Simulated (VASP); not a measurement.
# SnO in VASP: single point with PBE+D3(BJ)

Aim: the single point of SnO with PBE+D3(BJ).

Program: VASP 6.6.1. These are calculated values, not measurements. Logs are shortened: lines on timing, memory, paths and dates and some standing lists are left out, and cuts for length are marked.

## (1) The cell of the first run

The cell holds a slab with vacuum, 4 atoms: a = 3.819 Å, b = 3.819 Å, c = 20.307 Å, α = 90.00°, β = 90.00°, γ = 90.00°.

## (2) Single point, PBE+D3(BJ)

INCAR reads:

```
SYSTEM = SnO
  PREC = Accurate
  ENCUT = 520
  EDIFF = 1E-6
  ISMEAR = 0
  SIGMA = 0.05
  LREAL = .FALSE.
  LASPH = .TRUE.
  NELM = 120
  ALGO = Normal
  ISIF = 2
  LWAVE = .FALSE.
  LCHARG = .FALSE.
  LDIPOL = .TRUE.
  IDIPOL = 3
  DIPOL = 0.5 0.5 0.500
  GGA = PE
  IVDW = 12
  NBANDS = 28
  GGA_COMPAT = .FALSE.
  NELMDL = -8
```

KPOINTS reads:

```
Automatic mesh
0
G
  9 9 1
  0 0 0
```

POSCAR reads:

```
SnO
1.0
    3.8192101311      0.0000000000      0.0000000000
    0.0000000000      3.8192101311      0.0000000000
    0.0000000000      0.0000000000     20.3067721335
Sn O
2 2
Direct
    0.5000000000      0.0000000000      0.4417902414
    0.0000000000      0.5000000000      0.5582097587
    0.0000000000      0.0000000000      0.5000000000
    0.5000000000      0.5000000000      0.5000000000
```

Potentials or basis: VASP PAW PBE potentials, release 64 (Sn_d, O).

The run is started by

```console
> cat potpaw_PBE.64/Sn_d/POTCAR potpaw_PBE.64/O/POTCAR > POTCAR
> mpirun -np 1 vasp_std > vasp.out
```

OUTCAR:

```text
SYSTEM = SnO
   PREC = Accurate
   ENCUT = 520
   EDIFF = 1E-6
   ISMEAR = 0
   LREAL = .FALSE.
   LASPH = .TRUE.
   NELM = 120
   ISIF = 2
   GGA = PE
   IVDW = 12
   NELMDL = -8
 IVDW          = 12

 ion  position               nearest neighbor table
   1  0.500  0.000  0.442-   3 2.25   4 2.25   4 2.25   3 2.25   2 3.59   2 3.59   2 3.59   2 3.59

   2  0.000  0.500  0.558-   3 2.25   4 2.25   3 2.25   4 2.25   1 3.59   1 3.59   1 3.59   1 3.59

   3  0.000  0.000  0.500-   1 2.25   1 2.25   2 2.25   2 2.25
   4  0.500  0.500  0.500-   1 2.25   1 2.25   2 2.25   2 2.25

  LATTYP: Found a simple tetragonal cell.
 ALAT       =     3.8192101311
 C/A-ratio  =     5.3170083437

  Lattice vectors:

 A1 = (   3.8192101311,   0.0000000000,   0.0000000000)
 A2 = (   0.0000000000,   3.8192101311,   0.0000000000)
 A3 = (   0.0000000000,   0.0000000000,  20.3067721335)

Analysis of symmetry for initial positions (statically):
=====================================================================
 Subroutine PRICEL returns:
 Original cell was already a primitive cell.

 Routine SETGRP: Setting up the symmetry group for a
 simple tetragonal supercell.

 Subroutine GETGRP returns: Found 16 space group operations
 (whereof  8 operations were pure point group operations)
 out of a pool of 16 trial point group operations.

The static configuration has the point symmetry D_2d.
 The point group associated with its full space group is D_4h.

Analysis of symmetry for dynamics (positions and initial velocities):
=====================================================================
 Subroutine PRICEL returns:
 Original cell was already a primitive cell.

 Routine SETGRP: Setting up the symmetry group for a
 simple tetragonal supercell.

 Subroutine GETGRP returns: Found 16 space group operations
 (whereof  8 operations were pure point group operations)
 out of a pool of 16 trial point group operations.

The dynamic configuration has the point symmetry D_2d.
 The point group associated with its full space group is D_4h.

 Subroutine INISYM returns: Found 16 space group operations
 (whereof  8 operations are pure point group operations),
 and found     1 'primitive' translations

----------------------------------------------------------------------------------------

                                     Primitive cell

  volume of cell :     296.2020
[... 86 lines left out ...]
   NSW    =      0    number of steps for IOM
   IBRION =     -1    ionic relax: 0-MD 1-quasi-New 2-CG
   NFREE  =      0    steps in history (QN), initial steepest desc. (CG)
   ISIF   =      2    stress and relaxation
   ISYM   =      2    0-nonsym 1-usesym 2-fastsym
   POTIM  = 0.5000    time-step for ionic-motion
   TEBEG  =    0.0;   TEEND  =   0.0 temperature during run
   PSTRESS=    0.0 pullay stress
   NELECT =      40.0000    total number of electrons
   NUPDOWN=      -1.0000    fix difference up-down
   EMIN   =  10.00;   EMAX   =-10.00  energy-range for DOS
   EFERMI =   0.00;   METHOD = LEGACY
   ISMEAR =     0;   SIGMA  =   0.05  broadening in eV -4-tet -1-fermi 0-gaus
   EFERMI_NEDOS =   21; number of points for ismear=-14 and -15
   IALGO  =     38    algorithm
   IMIX   =      4    mixing-type and parameters
     AMIX     =   0.40;   BMIX     =  1.00
     AMIX_MAG =   1.60;   BMIX_MAG =  1.00
  volume/ion in A,a.u.               =      74.05       499.72
  Fermi-wavevector in a.u.,A,eV,Ry     =   0.839909  1.587198  9.598188  0.705447
  Thomas-Fermi vector in A             =   1.954204
   LORBIT       =      0    0 simple, 1 ext, 2 COOP (PROOUT), +10 PAW based schemes
   GGA     = PE    functional components
   LHFCALC =     F    Hartree Fock is set to
   AEXX    =    0.0000 exact exchange contribution
   IVDW    =    12    specifies the selected vdW correction
   LEPSILON=     F    determine dielectric tensor
   LRPA    =     F    only Hartree local field effects (RPA)
 non-spin polarized calculation
 Gauss-broadening in eV      SIGMA  =   0.05
  energy-cutoff  :      520.00
  volume of cell :      296.20
 maximum number of plane-waves:      8008
   NGX = 15   NGY = 15   NGZ = 75

 number of electron      39.9999980 magnetization

 dipolmoment           0.000000      0.000000     -0.000000 electrons x Angstroem

 Free energy of the ion-electron system (eV)
  ---------------------------------------------------
  ext. energy  EPLUGINS =         0.00000000
  ---------------------------------------------------
  free energy    TOTEN  =       -22.57792051 eV

  energy without entropy =      -22.57792051  energy(sigma->0) =      -22.57792051

 E-fermi :  -2.4038     XC(G=0):  -3.1263

 val. band max:       -2.7009550713   @ k =   0.2222   0.1111   0.0000
 cond. band min:       0.3779993487   @ k =   0.4444   0.4444   0.0000
 fundamental gap:      3.0789544200
 Fermi energy:        -2.4038378462

 k-point     1 :       0.0000    0.0000    0.0000
  band No.  band energies     occupation
      1     -23.2822      2.00000
      2     -22.9217      2.00000
      3     -22.8832      2.00000
      4     -22.8832      2.00000
      5     -22.8681      2.00000
      6     -22.8379      2.00000
[... 454 lines left out ...]
     27       4.6908      0.00000
     28       4.7342      0.00000

------------------------ aborting loop because EDIFF is reached ----------------------------------------

 vacuum level on the upper side and lower side of the slab       (xc-potential included)        -0.127        -0.127

 Edisp (eV)   -0.54946

 E8    (eV) :    -0.2482

  FORCE on cell =-STRESS in cart. coord.  units (eV):
  Direction    XX          YY          ZZ          XY          YZ          ZX
  --------------------------------------------------------------------------------------
  -------------------------------------------------------------------------------------
  Total       0.11965     0.11965     0.15156     0.00000     0.00000     0.00000
  in kB       0.64722     0.64722     0.81978     0.00000     0.00000     0.00000
  external pressure =        0.70 kB  Pullay stress =        0.00 kB

 VOLUME and BASIS-vectors are now :
 -----------------------------------------------------------------------------
  energy-cutoff  :      520.00
  volume of cell :      296.20
      direct lattice vectors                 reciprocal lattice vectors
     3.819210131  0.000000000  0.000000000     0.261834245  0.000000000  0.000000000
     0.000000000  3.819210131  0.000000000     0.000000000  0.261834245  0.000000000
     0.000000000  0.000000000 20.306772134     0.000000000  0.000000000  0.049244656

 POSITION                                       TOTAL-FORCE (eV/Angst)
 -----------------------------------------------------------------------------------
      1.90961      0.00000      8.97133        -0.000000     -0.000000     -0.094338
      0.00000      1.90961     11.33544         0.000000     -0.000000      0.094338
      0.00000      0.00000     10.15339         0.000000      0.000000     -0.000000
      1.90961      1.90961     10.15339         0.000000     -0.000000     -0.000000
 -----------------------------------------------------------------------------------
    total drift:                                0.000000      0.000000      0.000001

  FREE ENERGIE OF THE ION-ELECTRON SYSTEM (eV)
  ---------------------------------------------------
  free  energy   TOTEN  =       -23.1273771773 eV

  energy  without entropy=      -23.1273771773  energy(sigma->0) =      -23.12737718

 vacuum level on the upper side and lower side of the slab         2.631         2.631
```

Wall time 2.4 min (1 thread of Intel Xeon 8481C, shared host); peak memory 0.4 GiB.

Results:

```yaml
Free_energy: -23.1274 eV
Largest_force: 0.094 eV/Å
Band_gap_on_the_k_mesh: 3.08 eV (least direct gap 3.14 eV)
Dispersion_energy_per_atom: -0.137 eV
```

Forces on the atoms (eV/Å):
```
Sn   0.000  0.000 -0.094
Sn   0.000  0.000  0.094
O    0.000  0.000  0.000
O    0.000  0.000  0.000
```

Caveat: spin-orbit coupling is left out, which moves the levels of the heavy elements.
